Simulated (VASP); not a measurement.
# NiO2 (P-3m1) in VASP: a series of runs, part 2 of 2

VASP 6.6.1.

### 4 Single point, PBEsol

This run uses another cell than the first one, of the same volume but with other edges.

File INCAR:

```
SYSTEM = NiO2
  PREC = Accurate
  ENCUT = 700
  EDIFF = 1E-6
  ISMEAR = 0
  SIGMA = 0.05
  LREAL = .False.
  LASPH = .True.
  NELM = 120
  ALGO = Normal
  ISIF = 2
  LWAVE = .False.
  LCHARG = .False.
  GGA = PS
  NBANDS = 22
  GGA_COMPAT = .False.
```

File KPOINTS:

```
regular mesh
0
Gamma
  12 12 6
  0 0 0
```

File POSCAR:

```
NiO2
1.0
    2.8624235356      0.0000000000      0.0000000000
   -1.4312117678      2.4789314982      0.0000000000
    0.0000000000      0.0000000000      4.7038205961
Ni O
1 2
Direct
    0.0000000000      0.0000000000      0.5000000000
    0.6666666667      0.3333333333      0.6750910825
    0.3333333333      0.6666666667      0.3249089175
```

The run is started by

```bash
> cat potpaw_PBE.64/Ni_sv_GW/POTCAR potpaw_PBE.64/O/POTCAR > POTCAR
> mpirun -np 1 vasp_std > vasp.out
```

Run time: 1.9 min. Hardware: 1 thread of Intel Xeon Platinum 8375C at 2.90GHz (Ice Lake), shared host; peak memory 0.27 GiB.

Results (log left out):

| Property | Result |
| --- | --- |
| Free energy | -19.6309 eV |
| Pressure | 2.9 GPa |
| Largest force | 1.408 eV/Å |
| Band gap on the k mesh | 0.83 eV (least direct gap 1.27 eV) |

Forces in eV/Å, atoms in the order of the input:
```
Ni   0.000  0.000  0.000
O    0.000  0.000  1.408
O    0.000  0.000 -1.408
```

Stress tensor (GPa, compression positive):
```
-0.67  0.00  0.00
 0.00 -0.67  0.00
 0.00  0.00 10.09
```

Levels at points of the mesh, in eV from the valence-band top:
```csv
k point,band 11,band 12,band 13,band 14,band 15,band 16,band 17,band 18,band 19,band 20
"(0.00, 0.00, 0.00)",-2.30,-1.50,-1.50,-1.21,-0.19,2.24,2.24,7.09,10.71,14.16
"(0.50, 0.00, 0.00)",-3.66,-2.08,-1.90,-1.90,-1.10,1.29,2.21,12.19,12.36,13.36
"(0.00, 0.00, 0.50)",-2.30,-2.07,-1.52,-1.52,-0.01,2.26,2.26,8.88,9.70,13.00
"(0.50, 0.00, 0.50)",-3.62,-2.08,-1.89,-1.53,-1.15,1.27,2.17,11.15,12.42,14.34
```

Caveat: the stress differs along the axes, from -1 to 10 GPa; the PAW data sets were made with another functional, which shifts forces and pressure a little; the run has no spin polarisation.

### 5 Single point, PBEsol

File INCAR:

```
SYSTEM = NiO2
  ALGO = Normal
  EDIFF = 1E-6
  ENCUT = 700
  GGA = PS
  GGA_COMPAT = .FALSE.
  ISIF = 2
  ISMEAR = 0
  LASPH = .TRUE.
  LCHARG = .TRUE.
  LELF = .TRUE.
  LREAL = .FALSE.
  LVHAR = .TRUE.
  LWAVE = .FALSE.
  NBANDS = 22
  NELM = 120
  PREC = Accurate
  SIGMA = 0.05
```

File KPOINTS:

```
k-points
0
G
  12 12 6
  0 0 0
```

File POSCAR:

```
NiO2
1.0
    2.8221285779      0.0000000000      0.0000000000
   -1.4110642890      2.4440350412      0.0000000000
    0.0000000000      0.0000000000      4.8391038725
Ni O
1 2
Direct
    0.0000000000      0.0000000000      0.5000000000
    0.6666666667      0.3333333333      0.6499533987
    0.3333333333      0.6666666667      0.3500466013
```

Potentials or basis: VASP PAW PBE potentials, release 64 (Ni_sv_GW, O).

The run is started by

```bash
> cat potpaw_PBE.64/Ni_sv_GW/POTCAR potpaw_PBE.64/O/POTCAR > POTCAR
> mpirun -np 1 vasp_std > vasp.out
```

OUTCAR:

```text
SYSTEM = NiO2
   EDIFF = 1E-6
   ENCUT = 700
   GGA = PS
   ISIF = 2
   ISMEAR = 0
   LASPH = .TRUE.
   LREAL = .FALSE.
   NELM = 120
   PREC = Accurate

 ion  position               nearest neighbor table
   1  0.000  0.000  0.500-   2 1.78   3 1.78   2 1.78   3 1.78   2 1.78   3 1.78
   2  0.667  0.333  0.650-   1 1.78   1 1.78   1 1.78
   3  0.333  0.667  0.350-   1 1.78   1 1.78   1 1.78

  LATTYP: Found a hexagonal cell.
 ALAT       =     2.8221285779
 C/A-ratio  =     1.7147000000

  Lattice vectors:

[... 194 lines left out ...]
      6     -15.0581      2.00000
[... 589 lines left out ...]
     21      19.1025      0.00000
     22      21.6806      0.00000

 [... further k-points ...]
[... 5 lines left out ...]
  --------------------------------------------------------------------------------------
  -------------------------------------------------------------------------------------
  Total        5.5839712      5.5839712      5.6295780     -0.0000000      0.0000000      0.0000000
  in kB      268.0430716    268.0430716    270.2322965     -0.0000000      0.0000000      0.0000000
  external PRESSURE =     268.7728132 kB  Pullay stress =       0.0000000 kB

 VOLUME and BASIS-vectors are now :
 -----------------------------------------------------------------------------
  energy-cutoff  :      700.00
  volume of cell :       33.38
      direct lattice vectors                 reciprocal lattice vectors
     2.822128578  0.000000000  0.000000000     0.354342466  0.204579718  0.000000000
    -1.411064289  2.444035041  0.000000000     0.000000000  0.409159436  0.000000000
     0.000000000  0.000000000  4.839103872     0.000000000  0.000000000  0.206649832

 POSITION                                       TOTAL-FORCE (eV/Angst)
 -----------------------------------------------------------------------------------
      0.00000      0.00000      2.41955        -0.000000      0.000000      0.000000
      1.41106      0.81468      3.14519        -0.000000     -0.000000      4.022626
     -0.00000      1.62936      1.69391         0.000000      0.000000     -4.022626
 -----------------------------------------------------------------------------------
    total drift:                               -0.000000     -0.000000     -0.000000

  FREE ENERGIE OF THE ION-ELECTRON SYSTEM (eV)
  ---------------------------------------------------
  free  energy   TOTEN  =       -19.0291486990 eV

  energy  without entropy=      -19.0291486990  energy(sigma->0) =      -19.02914870
```

stdout:

```text
POSCAR found type information on POSCAR NiO
 POSCAR found :  2 types and       3 ions
 scaLAPACK will be used
 -----------------------------------------------------------------------------
|                                                                             |
|                                                                             |
|     You enforced a specific xc type in the INCAR file but a different       |
|     I HOPE YOU KNOW WHAT YOU ARE DOING!                                     |
|                                                                             |
 -----------------------------------------------------------------------------

 LDA part: xc-table for (Slater+PW92), standard interpolation
 POSCAR, INCAR and KPOINTS ok, starting setup
 FFT: planning ... GRIDC
 FFT: planning ... GRID_SOFT
 FFT: planning ... GRID
 WAVECAR not read
 entering main loop
```

Wall time 54 s (1 thread of Intel Xeon Platinum 8488C (Sapphire Rapids), shared host); peak memory 0.27 GiB.

Results:

```
Free energy            : -19.0291 eV
Pressure               : 26.9 GPa
Largest force          : 4.023 eV/Å
Band gap on the k mesh : 0.81 eV (least direct gap 1.34 eV)
```

Forces on the atoms (eV/Å):
```
Ni   0.000  0.000  0.000
O    0.000  0.000  4.023
O    0.000  0.000 -4.023
```

Stress tensor (GPa, compression positive):
```
26.80  0.00  0.00
 0.00 26.80  0.00
 0.00  0.00 27.02
```

Levels at points of the mesh, in eV from the valence-band top:
```tsv
k point	band 13	band 14	band 15	band 16	band 17	band 18
(0.00, 0.00, 0.00)	-1.88	-1.88	-0.12	2.45	2.45	6.78
(0.50, 0.00, 0.00)	-2.37	-1.88	-1.15	1.22	2.48	11.84
(0.00, 0.00, 0.50)	-1.88	-1.88	0.00	2.45	2.45	8.11
(0.50, 0.00, 0.50)	-2.35	-1.66	-1.18	1.20	2.46	10.79
```

Caveat: the cell stands under pressure; the PAW data sets were made with another functional, which shifts forces and pressure a little; the run has no spin polarisation. Spin polarisation is off, so any magnetic state and its effect on volume and gap are missing.

### 6 Single point, PBEsol

File INCAR:

```
SYSTEM = NiO2
ALGO = Normal ; EDIFF = 1E-6
ENCUT = 700 ; GGA = PS
GGA_COMPAT = .False. ; ISIF = 2
ISMEAR = 0 ; LASPH = .True.
LCHARG = .True. ; LELF = .True.
LREAL = .False. ; LVHAR = .True.
LWAVE = .False. ; NBANDS = 22
NELM = 120 ; PREC = Accurate
SIGMA = 0.05
```

File KPOINTS:

```
k-points
0
Gamma
  12 12 6
  0 0 0
```

File POSCAR:

```
NiO2
1.0
    2.7839850047      0.0000000000      0.0000000000
   -1.3919925024      2.4110017378      0.0000000000
    0.0000000000      0.0000000000      4.9726140668
Ni O
1 2
Direct
    0.0000000000      0.0000000000      0.5000000000
    0.6666666667      0.3333333333      0.6373845568
    0.3333333333      0.6666666667      0.3626154432
```

Potentials or basis: VASP PAW PBE potentials, release 64 (Ni_sv_GW, O).

The run is started by

```bash
> cat potpaw_PBE.64/Ni_sv_GW/POTCAR potpaw_PBE.64/O/POTCAR > POTCAR
> mpirun -np 1 vasp_std > vasp.out
```

Run time: 80 s. Hardware: 1 thread of Intel Xeon Platinum 8375C at 2.90GHz (Ice Lake), shared host; peak memory 0.27 GiB.

The run converged. Its results:

```
Free energy            : -18.3985 eV
Pressure               : 44.6 GPa
Largest force          : 5.735 eV/Å
Band gap on the k mesh : 0.85 eV (least direct gap 1.38 eV)
```

Forces on the atoms (eV/Å):
```
Ni   0.000  0.000  0.000
O    0.000  0.000  5.735
O    0.000  0.000 -5.735
```

Stress tensor (GPa, compression positive):
```
48.56  0.00  0.00
 0.00 48.56  0.00
 0.00  0.00 36.60
```

Levels at points of the mesh, in eV from the valence-band top:
| k point | band 11 | band 12 | band 13 | band 14 | band 15 | band 16 | band 17 | band 18 | band 19 | band 20 |
| --- | --- | --- | --- | --- | --- | --- | --- | --- | --- | --- |
| (0.00, 0.00, 0.00) | -2.97 | -2.40 | -2.06 | -2.06 | -0.10 | 2.60 | 2.60 | 6.52 | 11.21 | 14.21 |
| (0.50, 0.00, 0.00) | -4.43 | -2.84 | -2.65 | -1.91 | -1.17 | 1.24 | 2.68 | 11.62 | 11.85 | 13.70 |
| (0.00, 0.00, 0.50) | -2.97 | -2.82 | -2.06 | -2.06 | 0.00 | 2.61 | 2.61 | 7.58 | 10.29 | 12.70 |
| (0.50, 0.00, 0.50) | -4.39 | -2.84 | -2.63 | -1.76 | -1.20 | 1.23 | 2.67 | 10.66 | 12.17 | 14.51 |

Caveat: the stress differs along the axes, from 37 to 49 GPa; the PAW data sets were made with another functional, which shifts forces and pressure a little; the run has no spin polarisation. A k mesh can miss the band edges.

### 7 Overview

| cell | gap on the mesh (eV) | pressure (GPa) | largest force (eV/Å) |
| --- | --- | --- | --- |
| a = 2.803, b = 2.803, c = 4.906 Å, angles 90.0, 90.0, 120.0°, 3 atoms, atomic positions A | 0.80 | 42.7 | 5.56 |
| a = 2.713, b = 2.713, c = 5.234 Å, angles 90.0, 90.0, 120.0°, 3 atoms, atomic positions B | 1.26 | 26.4 | 2.72 |
| a = 2.862, b = 2.862, c = 4.704 Å, angles 90.0, 90.0, 120.0°, 3 atoms, atomic positions C | 0.83 | 2.9 | 1.41 |
| a = 2.822, b = 2.822, c = 4.839 Å, angles 90.0, 90.0, 120.0°, 3 atoms, atomic positions D | 0.81 | 26.9 | 4.02 |
| a = 2.784, b = 2.784, c = 4.973 Å, angles 90.0, 90.0, 120.0°, 3 atoms, atomic positions A | 0.85 | 44.6 | 5.74 |

Alike in all rows: task single point; level PBEsol; potentials or basis VASP PAW PBE potentials, release 64 (Ni_sv_GW, O); no spin polarisation; k mesh 12 × 12 × 6; cutoff (eV) 700; smearing gaussian 0.05 eV.

Caveats: the PAW data sets were made with another functional, which shifts forces and pressure a little; the run has no spin polarisation; the stress differs along the axes, from 36 to 46 GPa (at least some runs); the stress differs along the axes, from 21 to 29 GPa (at least some runs); the stress differs along the axes, from -1 to 10 GPa (at least some runs); the cell stands under pressure (at least some runs); the stress differs along the axes, from 37 to 49 GPa (at least some runs).

Total energies depend on the potentials used, so only differences within one code and one set of settings carry meaning.
